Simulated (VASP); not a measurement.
Write the native input for VASP 6.6.1 that does the following.

```yaml
Task: single point
Functional: PBE
Potentials_or_basis: VASP PAW PBE potentials, release 64 (Be, Zn, Te)
Cutoff: 600 eV
k_mesh: 4 × 4 × 4
Occupations: gaussian, width 0.2 eV
Spin: no spin polarisation
Dipole_correction: no
Further_INCAR_settings: ALGO = Normal; EDIFF = 1e-06; NBANDS = 22
```

The structure of Be4ZnTe lies in POSCAR:

```
Be4ZnTe
1.0
    0.0000000000      3.3785506438      3.3785506438
    3.3785506438      0.0000000000      3.3785506438
    3.3785506438      3.3785506438      0.0000000000
Be Zn Te
4 1 1
Direct
    0.8818164469      0.3727278510      0.3727278510
    0.3727278510      0.3727278510      0.3727278510
    0.3727278510      0.8818164469      0.3727278510
    0.3727278510      0.3727278510      0.8818164469
    0.0000000000      0.0000000000      0.0000000000
    0.7500000000      0.7500000000      0.7500000000
```

The cell was built from a structure type or drawn by symmetry, and may not be a known phase.

The input as run:

INCAR

```
ALGO = Normal
EDIFF = 1E-6
ENCUT = 600
GGA = PE
GGA_COMPAT = False
ISIF = 2
ISMEAR = 0
LASPH = True
LCHARG = False
LREAL = False
LWAVE = False
NBANDS = 22
NELM = 120
PREC = Accurate
SIGMA = 0.2
```

KPOINTS

```
k-points
0
Gamma
  4 4 4
```

Potentials or basis: VASP PAW PBE potentials, release 64 (Be, Zn, Te).

The run is started by

```console
$ cat potpaw_PBE.64/Be/POTCAR potpaw_PBE.64/Zn/POTCAR potpaw_PBE.64/Te/POTCAR > POTCAR
$ mpirun -np 1 vasp_std > vasp.out
```

Results of the run:

| Item | Value |
| --- | --- |
| Pressure | 0.0 GPa |
| Largest force | 0.056 eV/Å |
| Band gap on the k mesh | zero (bands 13 and 14 overlap by 3.78 eV) |

Caveat: the k points lie up to 0.40 Å⁻¹ apart, too coarse for converged energies and pressures of a metal; spin-orbit coupling is left out, which moves the levels of the heavy elements.

Wall time 14 s on 1 thread of AMD EPYC 9R45 96-Core Processor (Zen 5), on a shared host, peak memory 0.21 GiB.
